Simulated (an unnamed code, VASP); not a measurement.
**One calculation of BN, two programs**

```
CELL_PARAMETERS angstrom
0.00000 1.79002 1.79002
1.79002 0.00000 1.79002
1.79002 1.79002 0.00000
ATOMIC_POSITIONS crystal
B 0.00000 0.00000 0.00000
N 0.25000 0.25000 0.25000
```

Alike in both runs: functional LDA; k mesh 10 × 10 × 10; occupations gaussian, width 0.1 eV; no spin polarisation.

The unnamed code relaxed the structure, and its values are those at the end. VASP's run is a single point on that final structure, the one shown.

|  | VASP | unnamed code |
| --- | --- | --- |
| version | VASP 6.6.1 | unnamed code |
| potentials or method | VASP PAW LDA potentials, release 64 (B, N), cutoff 600 eV | scalar-relativistic, plane waves, PAW |
| valence electrons in the cell | 8 | 8 |

```tsv
	VASP	unnamed code	unnamed code less VASP
gap on the k mesh at the Fermi level (eV)	4.38	4.39	+0.011
least direct gap on the mesh (eV)	8.82	8.83	+0.006
pressure (GPa)	0.9	-0.1	-1.01
```

LDA's correlation is that of Perdew and Zunger in VASP and of Perdew and Wang (1992) in the unnamed code.

Time and hardware:

|  | unnamed code | VASP |
| --- | --- | --- |
| wall time | 1.3 s | not given |
| run on | 4 threads | 1 core |
| processor | Intel Xeon Platinum 8259CL (Skylake/Cascade Lake) | Intel Xeon Platinum 8488C (Sapphire Rapids) |
| launch command | `dft run input.yaml --threads 4 --pin off --max-ram 10240MiB --backend cpu --events-out ev --progress --plain --runs-dir out` | `mpirun -np 1 vasp_std > vasp.out` |

Each time is that of a single run on a host shared with other jobs, which can slow it. The unnamed code's time covers its whole relaxation, of 4 steps. The unnamed code was a development build. These times show the scale of the cost.
